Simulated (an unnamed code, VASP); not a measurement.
**K: VASP beside the unnamed code**

```xyz
1
Lattice="-2.5242 2.5242 2.5242 2.5242 -2.5242 2.5242 2.5242 2.5242 -2.5242" Properties=species:S:1:pos:R:3 pbc="T T T"
K     0.0000    0.0000    0.0000
```

Alike in both runs: task single point; functional LDA; k mesh 9 × 9 × 9; occupations fermi-dirac, width 0.1 eV; no spin polarisation.

```csv
,VASP,unnamed code
version,VASP 6.6.1,unnamed code
potentials or method,"VASP PAW LDA potentials, release 64 (K_sv), cutoff 520 eV","plane waves (800 eV) with PAW, scalar-relativistic"
valence electrons in the cell,9,9
```

```tsv
	VASP	unnamed code	unnamed code less VASP
pressure (GPa)	0.0	0.0	+0.02
```

LDA's correlation is that of Perdew and Zunger in VASP and of Perdew and Wang (1992) in the unnamed code.

Run times:

|  | VASP | unnamed code |
| --- | --- | --- |
| wall time | not given | 0.9 s |
| run on | 1 core | 2 threads |
| processor | AMD EPYC 7R13 | Arm Neoverse V2 |
| launch command | `mpirun -np 1 vasp_std > vasp.out` | `dft run input.yaml --threads 2 --pin off --max-ram 5120MiB --backend cpu --events-out ev --progress --plain --runs-dir out` |

Each run was timed once on a host shared with other jobs, which can slow it. A run may also have computed things that aren't shown. The unnamed code was a development build.
